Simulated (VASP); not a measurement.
# BaO (Fm-3m) in VASP: a series of runs

BaO is run at these levels: LDA, PBEsol; tasks: single point.

All numbers are computed with VASP 6.6.1; they aren't measurements. Logs are shortened: lines on timing, memory, paths and dates and some standing lists are left out, and cuts for length are marked.

## (1) The cell of the first run

It takes space group Fm-3m (No. 225, cubic). The conventional cell has a = 5.544 Å, b = 5.544 Å, c = 5.544 Å, α = 90.00°, β = 90.00°, γ = 90.00°. Within 3.7 Å of Ba (site symmetry m-3m) lie 6 O at 2.77 Å. O (site symmetry m-3m) has 6 Ba at 2.77 Å within 3.7 Å.

## (2) Single point, LDA

Input file INCAR:

```
SYSTEM = BaO
PREC     = Accurate       ! precision mode
ENCUT    = 600            ! plane-wave cutoff, eV
EDIFF    = 1E-6           ! SCF threshold, eV
ISMEAR   = 0              ! smearing method
SIGMA    = 0.01           ! smearing width, eV
LREAL    = .FALSE.        ! projectors in reciprocal space
LASPH    = .TRUE.         ! aspherical terms in the spheres
NELM     = 120            ! most SCF steps
ALGO     = Normal         ! electronic algorithm
ISIF     = 2              ! what is computed and relaxed
LWAVE    = .FALSE.        ! write WAVECAR
LCHARG   = .FALSE.        ! write CHGCAR
GGA      = CA             ! functional
NBANDS   = 15             ! bands
GGA_COMPAT= .FALSE.
```

Input file KPOINTS:

```
regular mesh
0
G
  4 4 4
  0 0 0
```

Input file POSCAR:

```
BaO
1.0
    0.0000000000      2.7719426831      2.7719426831
    2.7719426831      0.0000000000      2.7719426831
    2.7719426831      2.7719426831      0.0000000000
Ba O
1 1
Direct
    0.0000000000      0.0000000000      0.0000000000
    0.5000000000      0.5000000000      0.5000000000
```

Potentials or basis: VASP PAW LDA potentials, release 64 (Ba_sv, O).

Run with:

```sh
$ cat potpaw_LDA.64/Ba_sv/POTCAR potpaw_LDA.64/O/POTCAR > POTCAR
$ mpirun -np 1 vasp_std > vasp.out
```

OUTCAR:

```text
SYSTEM = BaO
   PREC = Accurate
   ENCUT = 600
   EDIFF = 1E-6
   ISMEAR = 0
   LREAL = .FALSE.
   LASPH = .TRUE.
   NELM = 120
   ISIF = 2
   GGA = CA

 ion  position               nearest neighbor table
   1  0.000  0.000  0.000-   2 2.77   2 2.77   2 2.77   2 2.77   2 2.77   2 2.77
   2  0.500  0.500  0.500-   1 2.77   1 2.77   1 2.77   1 2.77   1 2.77   1 2.77

  LATTYP: Found a face centered cubic cell.
 ALAT       =     5.5438853662

  Lattice vectors:

 A1 = (   0.0000000000,   2.7719426831,   2.7719426831)
 A2 = (   2.7719426831,   0.0000000000,   2.7719426831)
 A3 = (   2.7719426831,   2.7719426831,   0.0000000000)

Analysis of symmetry for initial positions (statically):
=====================================================================
 Subroutine PRICEL returns:
 Original cell was already a primitive cell.

 Routine SETGRP: Setting up the symmetry group for a
 face centered cubic supercell.

 Subroutine GETGRP returns: Found 48 space group operations
 (whereof 48 operations were pure point group operations)
 out of a pool of 48 trial point group operations.

The static configuration has the point symmetry O_h .

Analysis of symmetry for dynamics (positions and initial velocities):
=====================================================================
 Subroutine PRICEL returns:
 Original cell was already a primitive cell.

 Routine SETGRP: Setting up the symmetry group for a
 face centered cubic supercell.

 Subroutine GETGRP returns: Found 48 space group operations
 (whereof 48 operations were pure point group operations)
 out of a pool of 48 trial point group operations.

The dynamic configuration has the point symmetry O_h .

 Subroutine INISYM returns: Found 48 space group operations
 (whereof 48 operations are pure point group operations),
 and found     1 'primitive' translations

----------------------------------------------------------------------------------------

                                     Primitive cell

  volume of cell :      42.5974

  direct lattice vectors                    reciprocal lattice vectors
     0.000000000  2.771942683  2.771942683    -0.180378910  0.180378910  0.180378910
     2.771942683  0.000000000  2.771942683     0.180378910 -0.180378910  0.180378910
     2.771942683  2.771942683  0.000000000     0.180378910  0.180378910 -0.180378910

  length of vectors
     3.920118937  3.920118937  3.920118937     0.312425437  0.312425437  0.312425437

  position of ions in fractional coordinates (direct lattice)
     0.000000000  0.000000000  0.000000000
     0.500000000  0.500000000  0.500000000

  ion indices of the primitive-cell ions
   primitive index   ion index
                 1           1
                 2           2

----------------------------------------------------------------------------------------

 KPOINTS: regular mesh

Automatic generation of k-mesh.
 Grid dimensions read from file:
 generate k-points for:    4    4    4

 Generating k-lattice:

  Cartesian coordinates                     Fractional coordinates (reciprocal lattice)
    -0.045094728  0.045094728  0.045094728     0.250000000  0.000000000  0.000000000
     0.045094728 -0.045094728  0.045094728     0.000000000  0.250000000  0.000000000
     0.045094728  0.045094728 -0.045094728     0.000000000  0.000000000  0.250000000

  Length of vectors
     0.078106359  0.078106359  0.078106359

  Shift w.r.t. Gamma in fractional coordinates (k-lattice)
     0.000000000  0.000000000  0.000000000

 Subroutine IBZKPT returns following result:
 ===========================================

 Found      8 irreducible k-points:

 Following reciprocal coordinates:
            Coordinates               Weight
  0.000000  0.000000  0.000000      1.000000
  0.250000  0.000000  0.000000      8.000000
  0.500000  0.000000  0.000000      4.000000
  0.250000  0.250000  0.000000      6.000000
  0.500000  0.250000  0.000000     24.000000
 -0.250000  0.250000  0.000000     12.000000
  0.500000  0.500000  0.000000      3.000000
 -0.250000  0.500000  0.250000      6.000000
   k-points           NKPTS =      8   k-points in BZ     NKDIM =      8   number of bands    NBANDS=     15
   number of dos      NEDOS =    301   number of ions     NIONS =      2
   total plane-waves  NPLWV =  32768
   dimension x,y,z NGX =    32 NGY =   32 NGZ =   32
   dimension x,y,z NGXF=    64 NGYF=   64 NGZF=   64
   ions per type =               1   1
   NGX,Y,Z   is equivalent  to a cutoff of  13.57, 13.57, 13.57 a.u.
   NGXF,Y,Z  is equivalent  to a cutoff of  27.14, 27.14, 27.14 a.u.
 SYSTEM =  BaO
   PREC   = accura    normal or accurate (medium, high low for compatibility)
   ISTART =      0    job   : 0-new  1-cont  2-samecut
   ICHARG =      2    charge: 1-file 2-atom 10-const
   ISPIN  =      1    spin polarized calculation?
   LNONCOLLINEAR =      F non collinear calculations
   LSORBIT =      F    spin-orbit coupling
   LASPH  =      T    aspherical Exc in radial PAW
   ENCUT  =  600.0 eV  44.10 Ry    6.64 a.u.   7.83  7.83  7.83*2*pi/ulx,y,z
   NELM   =    120;   NELMIN=  2; NELMDL= -5     # of ELM steps
   EDIFF  = 0.1E-05   stopping-criterion for ELM
   LREAL  =      F    real-space projection
   EDIFFG = 0.1E-04   stopping-criterion for IOM
   NSW    =      0    number of steps for IOM
   IBRION =     -1    ionic relax: 0-MD 1-quasi-New 2-CG
   NFREE  =      0    steps in history (QN), initial steepest desc. (CG)
   ISIF   =      2    stress and relaxation
   ISYM   =      2    0-nonsym 1-usesym 2-fastsym
   POTIM  = 0.5000    time-step for ionic-motion
   TEBEG  =    0.0;   TEEND  =   0.0 temperature during run
   PSTRESS=    0.0 pullay stress
   NELECT =      16.0000    total number of electrons
   NUPDOWN=      -1.0000    fix difference up-down
   EMIN   =  10.00;   EMAX   =-10.00  energy-range for DOS
   EFERMI =   0.00;   METHOD = LEGACY
   ISMEAR =     0;   SIGMA  =   0.01  broadening in eV -4-tet -1-fermi 0-gaus
   EFERMI_NEDOS =   21; number of points for ismear=-14 and -15
   IALGO  =     38    algorithm
   IMIX   =      4    mixing-type and parameters
     AMIX     =   0.40;   BMIX     =  1.00
     AMIX_MAG =   1.60;   BMIX_MAG =  1.00
  volume/ion in A,a.u.               =      21.30       143.73
  Fermi-wavevector in a.u.,A,eV,Ry     =   1.181192  2.232130 18.983054  1.395215
  Thomas-Fermi vector in A             =   2.317470
   LORBIT       =      0    0 simple, 1 ext, 2 COOP (PROOUT), +10 PAW based schemes
   GGA     = CA    functional components
   LHFCALC =     F    Hartree Fock is set to
   AEXX    =    0.0000 exact exchange contribution
   IVDW    =     0    specifies the selected vdW correction
   LEPSILON=     F    determine dielectric tensor
   LRPA    =     F    only Hartree local field effects (RPA)
 non-spin polarized calculation
 Gauss-broadening in eV      SIGMA  =   0.01
  energy-cutoff  :      600.00
  volume of cell :       42.60
 maximum number of plane-waves:      1428
   NGX = 15   NGY = 15   NGZ = 15

 number of electron      16.0000000 magnetization

 Free energy of the ion-electron system (eV)
  ---------------------------------------------------
  ext. energy  EPLUGINS =         0.00000000
  ---------------------------------------------------
  free energy    TOTEN  =       -13.09672677 eV

  energy without entropy =      -13.09672677  energy(sigma->0) =      -13.09672677

 E-fermi :   1.6229     XC(G=0): -10.0569

 val. band max:        1.5192301310   @ k =   0.5000   0.5000   0.0000
 cond. band min:       3.3477633705   @ k =   0.5000   0.5000   0.0000
 fundamental gap:      1.8285332395
 Fermi energy:         1.6229200592

 k-point     1 :       0.0000    0.0000    0.0000
  band No.  band energies     occupation
      1     -24.2326      2.00000
      2     -13.1627      2.00000
      3      -8.7507      2.00000
      4      -8.7507      2.00000
      5      -8.7507      2.00000
      6       1.1647      2.00000
      7       1.1647      2.00000
      8       1.1647      2.00000
      9       4.8308      0.00000
     10       6.1187      0.00000
     11       6.1187      0.00000
     12       6.1187      0.00000
     13       8.4267      0.00000
     14       8.4267      0.00000
     15      11.1970      0.00000

 k-point     2 :       0.2500    0.0000    0.0000
  band No.  band energies     occupation
      1     -24.1048      2.00000
      2     -13.5536      2.00000
      3      -8.8495      2.00000
      4      -8.8141      2.00000
      5      -8.8141      2.00000
      6       0.1589      2.00000
      7       0.5298      2.00000
      8       0.5298      2.00000
      9       5.8657      0.00000
     10       7.0891      0.00000
     11       7.2068      0.00000
     12       7.2068      0.00000
     13       9.8229      0.00000
     14       9.8229      0.00000
     15      14.2928      0.00000

 k-point     3 :       0.5000    0.0000    0.0000
  band No.  band energies     occupation
      1     -23.9704      2.00000
      2     -13.9434      2.00000
      3      -8.9344      2.00000
      4      -8.8745      2.00000
      5      -8.8745      2.00000
      6      -0.5514      2.00000
      7       0.0155      2.00000
      8       0.0155      2.00000
      9       6.3405      0.00000
     10       8.6368      0.00000
     11       8.6368      0.00000
     12       9.4612      0.00000
     13      12.0480      0.00000
     14      12.0480      0.00000
     15      14.7277      0.00000
[... 55 lines left out ...]
 k-point     7 :       0.5000    0.5000    0.0000
  band No.  band energies     occupation
      1     -23.9004      2.00000
      2     -13.3372      2.00000
      3     -10.2802      2.00000
      4      -9.3521      2.00000
      5      -9.3521      2.00000
      6       1.3557      2.00000
      7       1.3557      2.00000
      8       1.5192      2.00000
      9       3.3478      0.00000
     10       7.4427      0.00000
     11      10.4219      0.00000
     12      10.6584      0.00000
     13      11.3090      0.00000
     14      11.3090      0.00000
     15      14.6390      0.00000

 k-point     8 :      -0.2500    0.5000    0.2500
  band No.  band energies     occupation
      1     -23.8951      2.00000
      2     -13.5521      2.00000
      3      -9.8480      2.00000
      4      -9.8480      2.00000
      5      -8.8080      2.00000
      6       0.1606      2.00000
      7       1.3085      2.00000
      8       1.3085      2.00000
      9       6.0063      0.00000
     10       6.0063      0.00000
     11       8.3394      0.00000
     12      11.2697      0.00000
     13      11.3322      0.00000
     14      13.1264      0.00000
     15      14.5960      0.00000

------------------------ aborting loop because EDIFF is reached ----------------------------------------

  FORCE on cell =-STRESS in cart. coord.  units (eV):
  Direction    XX          YY          ZZ          XY          YZ          ZX
  --------------------------------------------------------------------------------------
  -------------------------------------------------------------------------------------
  Total       -0.7341603     -0.7341603     -0.7341603      0.0000000     -0.0000000      0.0000000
  in kB      -27.6133268    -27.6133268    -27.6133268      0.0000000     -0.0000000      0.0000000
  external PRESSURE =     -27.6133268 kB  Pullay stress =       0.0000000 kB

 VOLUME and BASIS-vectors are now :
 -----------------------------------------------------------------------------
  energy-cutoff  :      600.00
  volume of cell :       42.60
      direct lattice vectors                 reciprocal lattice vectors
     0.000000000  2.771942683  2.771942683    -0.180378910  0.180378910  0.180378910
     2.771942683  0.000000000  2.771942683     0.180378910 -0.180378910  0.180378910
     2.771942683  2.771942683  0.000000000     0.180378910  0.180378910 -0.180378910

 POSITION                                       TOTAL-FORCE (eV/Angst)
 -----------------------------------------------------------------------------------
      0.00000      0.00000      0.00000         0.000000      0.000000      0.000000
      2.77194      2.77194      2.77194         0.000000      0.000000      0.000000
 -----------------------------------------------------------------------------------
    total drift:                                0.000000     -0.000000      0.000000

  FREE ENERGIE OF THE ION-ELECTRON SYSTEM (eV)
  ---------------------------------------------------
  free  energy   TOTEN  =       -13.0967267664 eV

  energy  without entropy=      -13.0967267664  energy(sigma->0) =      -13.09672677
```

Run time: 4.9 s. Hardware: 1 thread of AMD EPYC 7R43 (Zen 3), shared host; peak memory 0.12 GiB.

Results:

```
Free energy            : -13.0967 eV
Pressure               : -2.8 GPa
Band gap on the k mesh : 1.83 eV, direct
```

Levels at points of the mesh, in eV from the valence-band top:
| k point | band 4 | band 5 | band 6 | band 7 | band 8 | band 9 | band 10 | band 11 | band 12 | band 13 |
| --- | --- | --- | --- | --- | --- | --- | --- | --- | --- | --- |
| (0.00, 0.00, 0.00) | -10.27 | -10.27 | -0.35 | -0.35 | -0.35 | 3.31 | 4.60 | 4.60 | 4.60 | 6.91 |
| (0.50, 0.00, 0.00) | -10.39 | -10.39 | -2.07 | -1.50 | -1.50 | 4.82 | 7.12 | 7.12 | 7.94 | 10.53 |
| (0.50, 0.50, 0.00) | -10.87 | -10.87 | -0.16 | -0.16 | 0.00 | 1.83 | 5.92 | 8.90 | 9.14 | 9.79 |

Caveat: the k points lie up to 0.49 Å⁻¹ apart; spin-orbit coupling is left out, which moves the levels of the heavy elements. A k mesh can miss the band edges.

(Continued in part 2 of 2.)
